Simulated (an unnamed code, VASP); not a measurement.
One calculation of LuMnIn, two programs

INCAR

```
PREC     = Accurate       # precision mode
ENCUT    = 520            # plane-wave cutoff, eV
EDIFF    = 1E-6           # SCF threshold, eV
ISMEAR   = -1             # smearing method
SIGMA    = 0.15           # smearing width, eV
LREAL    = False          # projectors in reciprocal space
LASPH    = True           # aspherical terms in the spheres
NELM     = 150            # most SCF steps
ALGO     = Normal         # electronic algorithm
ISIF     = 2              # what is computed and relaxed
LWAVE    = False          # write WAVECAR
LCHARG   = False          # write CHGCAR
ISPIN    = 2              # spin polarisation
MAGMOM   = 0 2.8 0        # initial moments
LORBIT   = 11             # projections on sites
LMAXMIX  = 4              # l up to which the mixer works
GGA      = PE             # functional
NBANDS   = 36             # bands
```

File KPOINTS:

```
Automatic mesh
0
Gamma
  7 7 9
```

Contents of POSCAR:

```
LuMnIn
1.0
    4.8193113616      0.0000000000      0.0000000000
   -2.4096556808      4.1736457763      0.0000000000
    0.0000000000      0.0000000000      3.4601545719
Lu Mn In
1 1 1
Direct
    0.0000000000      0.0000000000      0.0000000000
    0.3333333333      0.6666666667      0.5000000000
    0.6666666667      0.3333333333      0.5000000000
```

Input for the unnamed code:

```yaml
crystal:
  lattice:
    - [4.8193113615688885, 0.0, 0.0]
    - [-2.4096556807844443, 4.173645776310173, 0.0]
    - [0.0, 0.0, 3.4601545718946123]
  atoms:
    - { symbol: Lu, position: [0.0, 0.0, 0.0] }
    - { symbol: Mn, position: [0.3333333333333333, 0.6666666666666666, 0.5], spin: 2.8 }
    - { symbol: In, position: [0.6666666666666666, 0.3333333333333333, 0.5] }
basis:
  ecutwfc: 500.0
kpoints:
  mp_grid:
    grid: [7, 7, 9]
magnetization:
  spin_polarized: true
scf:
  convergence:
    dr2_threshold: 1.0e-10
  occupations:
    method: fermi_dirac
    width: 0.15
```

Alike in both runs: task single point; functional PBE; k mesh 7 × 7 × 9; occupations fermi-dirac, width 0.15 eV; collinear spin.

|  | VASP | unnamed code |
| --- | --- | --- |
| version | VASP 6.6.1 | unnamed code |
| potentials or method | VASP PAW PBE potentials, release 64 (Lu, Mn_pv, In_d), cutoff 520 eV | plane waves, PAW |
| valence electrons in the cell | 51 | 53 |

```tsv
	VASP	unnamed code	unnamed code less VASP
net moment per atom (μB)	1.20	1.20	+0.001
size of the moment on the site where the two differ most (μB)	3.67	3.71	+0.038
```

Site moments also hang on the region over which each program counts them. With one functional, cell and mesh, what is left measures potentials, basis and numerics. VASP's potentials hold 51 valence electrons a cell and the unnamed code's 53, so a difference there can come from the potentials and not from the codes.

Neither program's run includes spin-orbit coupling.

Cost of the runs:

- unnamed code: 37 s of wall time on 1 thread of an Arm Neoverse V2.

Each run was timed once on a shared host, so it is rough. A time includes anything else that the run computed. The unnamed code was a development build. These times show the scale of the cost.
